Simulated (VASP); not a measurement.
# CsPbBr3 (P4/mmm) in VASP: single point with PBE

Aim: the single point of CsPbBr3 with PBE.

All numbers are computed with VASP 6.6.1; they aren't measurements. Logs are shortened: lines on timing, memory, paths and dates and some standing lists are left out, and cuts for length are marked.

### 1 The cell of the first run

Symmetry: P4/mmm, No. 123, tetragonal system. The conventional cell has a = 5.723 Å, b = 5.723 Å, c = 5.577 Å, α = 90.00°, β = 90.00°, γ = 90.00°. Cs (site symmetry 4/mmm) has 12 Br at 4.00 to 4.05 Å and 8 Pb at 4.91 Å within 5.2 Å. Within 3.7 Å of Pb (site symmetry 4/mmm) lie 6 Br at 2.79 to 2.86 Å. Br (site symmetry mmm) has 2 Pb at 2.86 Å within 3.8 Å. Br (site symmetry 4/mmm) has 2 Pb at 2.79 Å within 3.7 Å.

### 2 Single point, PBE (strain -0.025 along x and y, -0.050 along z)

Contents of INCAR:

```
SYSTEM = CsPbBr3
PREC = Accurate
ENCUT = 520
EDIFF = 1E-6
ISMEAR = 0
SIGMA = 0.05
LREAL = .False.
LASPH = .True.
NELM = 60
ALGO = Normal
ISIF = 2
LWAVE = .False.
LCHARG = .False.
GGA = PE
NBANDS = 30
```

Contents of KPOINTS:

```
regular mesh
0
Gamma
  6 6 6
  0 0 0
```

Contents of POSCAR:

```
CsPbBr3
1.0
    5.7232500000      0.0000000000      0.0000000000
    0.0000000000      5.7232500000      0.0000000000
    0.0000000000      0.0000000000      5.5765000000
Cs Pb Br
1 1 3
Direct
    0.0000000000      0.0000000000      0.0000000000
    0.5000000000      0.5000000000      0.5000000000
    0.0000000000      0.5000000000      0.5000000000
    0.5000000000      0.0000000000      0.5000000000
    0.5000000000      0.5000000000      0.0000000000
```

Potentials or basis: VASP PAW PBE potentials, release 64 (Cs_sv, Pb_d, Br).

Launch:

```console
> cat potpaw_PBE.64/Cs_sv/POTCAR potpaw_PBE.64/Pb_d/POTCAR potpaw_PBE.64/Br/POTCAR > POTCAR
> mpirun -np 1 vasp_std > vasp.out
```

OUTCAR:

```text
SYSTEM = CsPbBr3
   PREC = Accurate
   ENCUT = 520
   EDIFF = 1E-6
   ISMEAR = 0
   LREAL = .False.
   LASPH = .True.
   NELM = 60
   ISIF = 2
   GGA = PE

 ion  position               nearest neighbor table
   1  0.000  0.000  0.000-
   2  0.500  0.500  0.500-   5 2.79   5 2.79   3 2.86   4 2.86   4 2.86   3 2.86
   3  0.000  0.500  0.500-   2 2.86   2 2.86
   4  0.500  0.000  0.500-   2 2.86   2 2.86
   5  0.500  0.500  0.000-   2 2.79   2 2.79

  LATTYP: Found a simple tetragonal cell.
 ALAT       =     5.7232500000
 C/A-ratio  =     0.9743589744

  Lattice vectors:

 A1 = (   5.7232500000,   0.0000000000,   0.0000000000)
 A2 = (   0.0000000000,   5.7232500000,   0.0000000000)
 A3 = (   0.0000000000,   0.0000000000,   5.5765000000)

Analysis of symmetry for initial positions (statically):
=====================================================================
 Subroutine PRICEL returns:
 Original cell was already a primitive cell.

 Routine SETGRP: Setting up the symmetry group for a
 simple tetragonal supercell.

 Subroutine GETGRP returns: Found 16 space group operations
 (whereof 16 operations were pure point group operations)
 out of a pool of 16 trial point group operations.

The static configuration has the point symmetry D_4h.

Analysis of symmetry for dynamics (positions and initial velocities):
=====================================================================
 Subroutine PRICEL returns:
 Original cell was already a primitive cell.

 Routine SETGRP: Setting up the symmetry group for a
 simple tetragonal supercell.

 Subroutine GETGRP returns: Found 16 space group operations
 (whereof 16 operations were pure point group operations)
 out of a pool of 16 trial point group operations.

The dynamic configuration has the point symmetry D_4h.

 Subroutine INISYM returns: Found 16 space group operations
 (whereof 16 operations are pure point group operations),
 and found     1 'primitive' translations

----------------------------------------------------------------------------------------

                                     Primitive cell

  volume of cell :     182.6616

[... 91 lines left out ...]
   LASPH  =      T    aspherical Exc in radial PAW
   ENCUT  =  520.0 eV  38.22 Ry    6.18 a.u.  10.64 10.64 10.37*2*pi/ulx,y,z
   NELM   =     60;   NELMIN=  2; NELMDL= -5     # of ELM steps
   EDIFF  = 0.1E-05   stopping-criterion for ELM
   LREAL  =      F    real-space projection
   EDIFFG = 0.1E-04   stopping-criterion for IOM
   NSW    =      0    number of steps for IOM
   IBRION =     -1    ionic relax: 0-MD 1-quasi-New 2-CG
   NFREE  =      0    steps in history (QN), initial steepest desc. (CG)
   ISIF   =      2    stress and relaxation
   ISYM   =      2    0-nonsym 1-usesym 2-fastsym
   POTIM  = 0.5000    time-step for ionic-motion
   TEBEG  =    0.0;   TEEND  =   0.0 temperature during run
   PSTRESS=    0.0 pullay stress
   NELECT =      44.0000    total number of electrons
   NUPDOWN=      -1.0000    fix difference up-down
   EMIN   =  10.00;   EMAX   =-10.00  energy-range for DOS
   EFERMI =   0.00;   METHOD = LEGACY
   ISMEAR =     0;   SIGMA  =   0.05  broadening in eV -4-tet -1-fermi 0-gaus
   EFERMI_NEDOS =   21; number of points for ismear=-14 and -15
   IALGO  =     38    algorithm
   IMIX   =      4    mixing-type and parameters
     AMIX     =   0.40;   BMIX     =  1.00
     AMIX_MAG =   1.60;   BMIX_MAG =  1.00
  volume/ion in A,a.u.               =      36.53       246.53
  Fermi-wavevector in a.u.,A,eV,Ry     =   1.018615  1.924903 14.117082  1.037576
  Thomas-Fermi vector in A             =   2.152082
   LORBIT       =      0    0 simple, 1 ext, 2 COOP (PROOUT), +10 PAW based schemes
   GGA     = PE    functional components
   LHFCALC =     F    Hartree Fock is set to
   AEXX    =    0.0000 exact exchange contribution
   IVDW    =     0    specifies the selected vdW correction
   LEPSILON=     F    determine dielectric tensor
   LRPA    =     F    only Hartree local field effects (RPA)
 non-spin polarized calculation
 Gauss-broadening in eV      SIGMA  =   0.05
  energy-cutoff  :      520.00
  volume of cell :      182.66
 maximum number of plane-waves:      4964
 NGX is ok and might be reduce to    48

 number of electron      44.0000000 magnetization

 Free energy of the ion-electron system (eV)
  ---------------------------------------------------
  ext. energy  EPLUGINS =         0.00000000
  ---------------------------------------------------
  free energy    TOTEN  =       -15.45802365 eV

  energy without entropy =      -15.45802365  energy(sigma->0) =      -15.45802365

 E-fermi :   2.8770     XC(G=0):  -8.0769

 val. band max:        2.6508536947   @ k =   0.5000   0.5000   0.5000
 cond. band min:       3.6112461438   @ k =   0.5000   0.5000   0.5000
 fundamental gap:      0.9603924491
 Fermi energy:         2.8769779723

 k-point     1 :       0.0000    0.0000    0.0000
  band No.  band energies     occupation
      1     -19.4197      2.00000
      2     -14.8534      2.00000
      3     -14.7857      2.00000
      4     -14.5250      2.00000
      5     -14.5216      2.00000
      6     -14.5216      2.00000
[... 781 lines left out ...]
     29       7.9757      0.00000
     30       8.2193      0.00000

 [... further k-points ...]

------------------------ aborting loop because EDIFF is reached ----------------------------------------

  FORCE on cell =-STRESS in cart. coord.  units (eV):
  Direction    XX          YY          ZZ          XY          YZ          ZX
  --------------------------------------------------------------------------------------
  -------------------------------------------------------------------------------------
  Total        4.6131554      4.6131554      6.8753321      0.0000000      0.0000000      0.0000000
  in kB       40.4633216     40.4633216     60.3055279      0.0000000      0.0000000      0.0000000
  external PRESSURE =      47.0773904 kB  Pullay stress =       0.0000000 kB

 VOLUME and BASIS-vectors are now :
 -----------------------------------------------------------------------------
  energy-cutoff  :      520.00
  volume of cell :      182.66
      direct lattice vectors                 reciprocal lattice vectors
     5.723250000  0.000000000  0.000000000     0.174725899  0.000000000  0.000000000
     0.000000000  5.723250000  0.000000000     0.000000000  0.174725899  0.000000000
     0.000000000  0.000000000  5.576500000     0.000000000  0.000000000  0.179323949

 POSITION                                       TOTAL-FORCE (eV/Angst)
 -----------------------------------------------------------------------------------
      0.00000      0.00000      0.00000         0.000000      0.000000      0.000000
      2.86163      2.86163      2.78825         0.000000      0.000000      0.000000
      0.00000      2.86163      2.78825         0.000000      0.000000      0.000000
      2.86163      0.00000      2.78825         0.000000      0.000000      0.000000
      2.86163      2.86163      0.00000         0.000000      0.000000      0.000000
 -----------------------------------------------------------------------------------
    total drift:                                0.000000     -0.000000     -0.000000

  FREE ENERGIE OF THE ION-ELECTRON SYSTEM (eV)
  ---------------------------------------------------
  free  energy   TOTEN  =       -15.4580236531 eV

  energy  without entropy=      -15.4580236531  energy(sigma->0) =      -15.45802365
```

Wall time 1.8 min (1 thread of Intel Xeon 6975P-C (Granite Rapids), shared host); peak memory 0.43 GiB.

What came out:

| Property | Result |
| --- | --- |
| Free energy | -15.4580 eV |
| Pressure | 4.7 GPa |
| Band gap on the k mesh | 0.96 eV |

Caveat: the cell differs from its parent crystal (strain -0.025 along x and y, -0.050 along z); the cell stands under pressure; spin-orbit coupling is left out, which moves the levels of the heavy elements. A k mesh can miss the band edges.
